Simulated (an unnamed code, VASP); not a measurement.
## Si4PI in VASP and in the unnamed code

```xyz
6
Lattice="5.6058 0.0000 0.0000 -2.8029 4.8547 0.0000 0.0000 0.0000 4.2139" Properties=species:S:1:pos:R:3 pbc="T T T"
Si    2.8029    1.6182    0.0000
Si   -1.2706    2.5029    2.1070
Si    1.2706    2.5029    2.1070
Si    0.0000    4.7037    2.1070
P     0.0000    3.2365    0.0000
I     0.0000    0.0000    0.0000
```

Change from the starting cell: species swapped into the TmAlNi4 type (P-6m2, No. 187).

Alike in both runs: task relaxation of cell and atoms; functional PBE; k mesh 6 × 6 × 4; occupations gaussian, width 0.1 eV; no spin polarisation.

```csv
,VASP,unnamed code
version,VASP 6.6.1,unnamed code
potentials or method,"VASP PAW PBE potentials, release 64 (Si, P, I)","scalar-relativistic, plane waves, PAW"
plane-wave cutoff (eV),600,420
valence electrons in the cell,28,38
```

|  | VASP | unnamed code | unnamed code less VASP |
| --- | --- | --- | --- |
| gap on the k mesh at the Fermi level, each at its own relaxed structure (eV) | none | none | - |
| relaxed volume (Å³/atom) | 18.82 | 18.79 | -0.025 |
| relaxed length of the cell vector where the two differ most in proportion (Å) | 4.228 | 4.224 | -0.0048 |

A gap of «none» marks a metal or a gap that the smearing closes. VASP's potentials hold 28 valence electrons a cell and the unnamed code's 38, so a difference there can come from the potentials and not from the codes.

The k mesh is coarse, so the values compare programs but aren't converged. Spin-orbit coupling is off throughout.

How long it took:

- unnamed code: 48 s of wall time on 1 thread of an Arm Neoverse N1, started by `dft run input.yaml --threads 1 --pin off --max-ram 2560MiB --backend cpu --events-out ev --progress --plain --runs-dir out`.

Each run was timed once on a host shared with other jobs, which can slow it. The unnamed code's time covers its whole relaxation, of 4 steps. The unnamed code was a development build.
